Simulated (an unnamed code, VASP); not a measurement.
## Two plane-wave programs on Sn3C

File INCAR:

```
ALGO     = Normal         # electronic algorithm
EDIFF    = 1E-7           # SCF threshold, eV
EDIFFG   = -0.04          # ionic threshold
ENCUT    = 600            # plane-wave cutoff, eV
GGA      = PE             # functional
IBRION   = 2              # ionic algorithm
ISIF     = 3              # what is computed and relaxed
ISMEAR   = 0              # smearing method
LASPH    = T              # aspherical terms in the spheres
LCHARG   = F              # write CHGCAR
LREAL    = F              # projectors in reciprocal space
LWAVE    = F              # write WAVECAR
NELM     = 100            # most SCF steps
NSW      = 90             # ionic steps
PREC     = Accurate       # precision mode
SIGMA    = 0.1            # smearing width, eV
```

File KPOINTS:

```
k-points
0
Gamma
  3 3 6
```

POSCAR

```
Sn3C
1.0
    9.3213205300      0.0000000000      0.0000000000
   -4.6606602700      8.0725003800      0.0000000000
    0.0000000000      0.0000000000      3.3424117400
Sn C
6 2
Direct
    0.2134685400      0.4269370700      0.2500000000
    0.5730629300      0.7865314600      0.2500000000
    0.2134685400      0.7865314600      0.2500000000
    0.7865314600      0.5730629300      0.7500000000
    0.4269370700      0.2134685400      0.7500000000
    0.7865314600      0.2134685400      0.7500000000
    0.3333333300      0.6666666700      0.7500000000
    0.6666666700      0.3333333300      0.2500000000
```

Input for the unnamed code:

```yaml
crystal:
  lattice:
    - [9.32132053, 0.0, 0.0]
    - [-4.66066027, 8.07250038, 0.0]
    - [0.0, 0.0, 3.34241174]
  atoms:
    - { symbol: Sn, position: [0.21346854, 0.42693707, 0.25] }
    - { symbol: Sn, position: [0.57306293, 0.78653146, 0.25] }
    - { symbol: Sn, position: [0.21346854, 0.78653146, 0.25] }
    - { symbol: Sn, position: [0.78653146, 0.57306293, 0.75] }
    - { symbol: Sn, position: [0.42693707, 0.21346854, 0.75] }
    - { symbol: Sn, position: [0.78653146, 0.21346854, 0.75] }
    - { symbol: C, position: [0.33333333, 0.66666667, 0.75] }
    - { symbol: C, position: [0.66666667, 0.33333333, 0.25] }
basis:
  ecutwfc: 420
kpoints:
  mp_grid: { grid: [3, 3, 6] }
hamiltonian:
  xc: pbe
scf:
  occupations: { method: gaussian, width: 0.1 }
  lower_state_search: "off"
output:
  forces: true
  stress: true
  eigenvalues: true
relax:
  adjacent_minimum: "off"
  f_tol: 0.04
  max_steps: 70
  cell: { stress_tol: 0.4 }
```

Change from the starting cell: species swapped into the ErI3 type (P6_3/mmc, No. 194).

Alike in both runs: task relaxation of cell and atoms; functional PBE; k mesh 3 × 3 × 6; occupations gaussian, width 0.1 eV; no spin polarisation.

|  | VASP | unnamed code |
| --- | --- | --- |
| version | VASP 6.6.1 | unnamed code |
| potentials or method | VASP PAW PBE potentials, release 64 (Sn_d, C), cutoff 600 eV | scalar-relativistic, plane waves, PAW |
| valence electrons in the cell | 92 | 92 |

|  | VASP | unnamed code | unnamed code less VASP |
| --- | --- | --- | --- |
| gap on the k mesh at the Fermi level, each at its own relaxed structure (eV) | none | none | - |
| relaxed volume (Å³/atom) | 24.24 | 24.31 | +0.064 |
| relaxed length of the cell vector where the two differ most in proportion (Å) | 8.289 | 8.298 | +0.0092 |

A gap of «none» marks a metal or a gap that the smearing closes.

Noted on VASP's run: the volume moved by over 15 %.

How long it took:

|  | unnamed code | VASP |
| --- | --- | --- |
| wall time | 64 s | not given |
| run on | 1 thread | 1 core |
| processor | AMD EPYC 7R43 (Zen 3) | Intel Xeon Platinum 8488C (Sapphire Rapids) |
| launch command | `dft run input.yaml --threads 1 --pin off --max-ram 2560MiB --backend cpu --events-out ev --progress --plain --runs-dir out` | `mpirun -np 1 vasp_std > vasp.out` |

Each time is that of a single run on a host shared with other jobs, which can slow it. The unnamed code's time covers its whole relaxation, of 6 steps. The unnamed code was a development build. These times show the scale of the cost.
